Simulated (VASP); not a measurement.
Here is a VASP 6.6.1 calculation.

File INCAR:

```
SYSTEM = Mg2Ga2O3
ALGO = Normal ; EDIFF = 1E-6
ENCUT = 600 ; GGA = PE
GGA_COMPAT = .FALSE. ; ISIF = 2
ISMEAR = 0 ; LASPH = .TRUE.
LCHARG = .TRUE. ; LELF = .TRUE.
LREAL = .FALSE. ; LVHAR = .TRUE.
LWAVE = .FALSE. ; NBANDS = 33
NELM = 120 ; PREC = Accurate
SIGMA = 0.15
```

Contents of KPOINTS:

```
k-points
0
G
  3 3 3
  0 0 0
```

POSCAR

```
Mg2Ga2O3
1.0
    3.8298900132      0.0000000000      0.0000000000
    0.0000000000      3.8298900132      0.0000000000
    0.0000000000      0.0000000000      6.8996334138
Mg Ga O
2 2 3
Direct
    0.0000000000      0.5000000000      0.5000000000
    0.5000000000      0.0000000000      0.5000000000
    0.5000000000      0.5000000000      0.1672557544
    0.5000000000      0.5000000000      0.8327442456
    0.0000000000      0.5000000000      0.0000000000
    0.5000000000      0.0000000000      0.0000000000
    0.0000000000      0.0000000000      0.5000000000
```

Potentials or basis: VASP PAW PBE potentials, release 64 (Mg, Ga_d, O).

The run is started by

```bash
$ cat potpaw_PBE.64/Mg/POTCAR potpaw_PBE.64/Ga_d/POTCAR potpaw_PBE.64/O/POTCAR > POTCAR
$ mpirun -np 1 vasp_std > vasp.out
```

What does it give for the pressure?

0.2 GPa.

Predict the largest force.

0.109 eV/Å.

Predict the band gap on the k mesh.

zero (bands 24 and 25 overlap by 0.31 eV).

Stress tensor (GPa, compression positive):
```
0.12 0.00 0.00
0.00 0.12 0.00
0.00 0.00 0.35
```

Caveat: the k points lie up to 0.55 Å⁻¹ apart.

Timing: the PBE single point behind this (7 atoms in its input) took 34 s (wall time) on one MPI rank of Intel Xeon 8481C. The host was shared, so the time is rough.
